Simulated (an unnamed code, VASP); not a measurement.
Y: VASP beside the unnamed code

```xyz
2
Lattice="2.5382 2.5382 0.0000 -2.5382 2.5382 0.0000 0.0000 0.0000 5.0765" Properties=species:S:1:pos:R:3 pbc="T T T"
Y     0.0000    0.0000    0.0000
Y     0.0000    2.5382    2.5382
```

Change from the starting cell: equal strain along all axes, cell held, atoms relaxed: +2.0 %.

Alike in both runs: task single point; functional PBEsol; k mesh 14 × 14 × 10; occupations gaussian, width 0.1 eV; no spin polarisation.

|  | VASP | unnamed code |
| --- | --- | --- |
| version | VASP 6.6.1 | unnamed code |
| potentials or method | VASP PAW PBE potentials, release 64 (Y_sv) | scalar-relativistic, plane waves, PAW |
| plane-wave cutoff (eV) | 520 | 420 |
| valence electrons in the cell | 22 | 22 |

|  | VASP | unnamed code | unnamed code less VASP |
| --- | --- | --- | --- |
| gap on the k mesh at the Fermi level (eV) | none | none | - |
| pressure (GPa) | -2.4 | -2.3 | +0.11 |

VASP's potentials were made for PBE, not for PBEsol. A gap of «none» marks a metal or a gap that the smearing closes. With one functional, cell and mesh, what is left measures potentials, basis and numerics.

Time and hardware:

- unnamed code: 8 s of wall time on 1 thread of an Arm Neoverse V1, started by `dft run input.yaml --threads 1 --pin off --max-ram 2560MiB --backend cpu --events-out ev --progress --plain --runs-dir out`.

Each time is that of a single run on a host shared with other jobs, which can slow it. A run may also have computed things that aren't shown. The unnamed code was a development build. These times show the scale of the cost.
